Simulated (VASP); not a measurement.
A run of VASP 6.6.1:

The input INCAR:

```
PREC     = Accurate       # precision mode
ENCUT    = 400            # plane-wave cutoff, eV
EDIFF    = 1E-6           # SCF threshold, eV
ISMEAR   = -1             # smearing method
SIGMA    = 0.05           # smearing width, eV
LREAL    = F              # projectors in reciprocal space
LASPH    = T              # aspherical terms in the spheres
NELM     = 120            # most SCF steps
ALGO     = Normal         # electronic algorithm
ISIF     = 2              # what is computed and relaxed
LWAVE    = F              # write WAVECAR
LCHARG   = F              # write CHGCAR
GGA      = PS             # functional
NBANDS   = 41             # bands
GGA_COMPAT= F
```

Contents of KPOINTS:

```
Automatic mesh
0
Gamma
  6 6 1
```

The input POSCAR:

```
Al5GaAs6
1.0
    3.9889250000      0.0000000000      0.0000000000
   -1.9944630000      3.4545110000      0.0000000000
    0.0000000000      0.0000000000     19.8207520000
Ga Al As
1 5 6
Direct
    0.3333330000      0.6666670000      0.0001560000
    0.3333330000      0.6666670000      0.3327540000
    0.3333330000      0.6666670000      0.6664550000
    0.6666670000      0.3333330000      0.1659030000
    0.6666670000      0.3333330000      0.4996040000
    0.6666670000      0.3333330000      0.8333050000
    0.3333330000      0.6666670000      0.1241550000
    0.3333330000      0.6666670000      0.4575780000
    0.3333330000      0.6666670000      0.7912790000
    0.6666670000      0.3333330000      0.2907270000
    0.6666670000      0.3333330000      0.6244280000
    0.6666670000      0.3333330000      0.9581290000
```

Potentials or basis: VASP PAW PBE potentials, release 64 (Ga_d, Al, As).

The run is started by

```console
$ cat potpaw_PBE.64/Ga_d/POTCAR potpaw_PBE.64/Al/POTCAR potpaw_PBE.64/As/POTCAR > POTCAR
$ mpirun -np 1 vasp_std > vasp.out
```

Hardware: 1 thread of Intel Xeon 8481C (shared host).

Q: Estimate the wall time of this run.

A: Wall time 78 s on 1 thread of Intel Xeon 8481C, on a shared host, peak memory 0.33 GiB. Counts: scf iterations 14, k points 7.
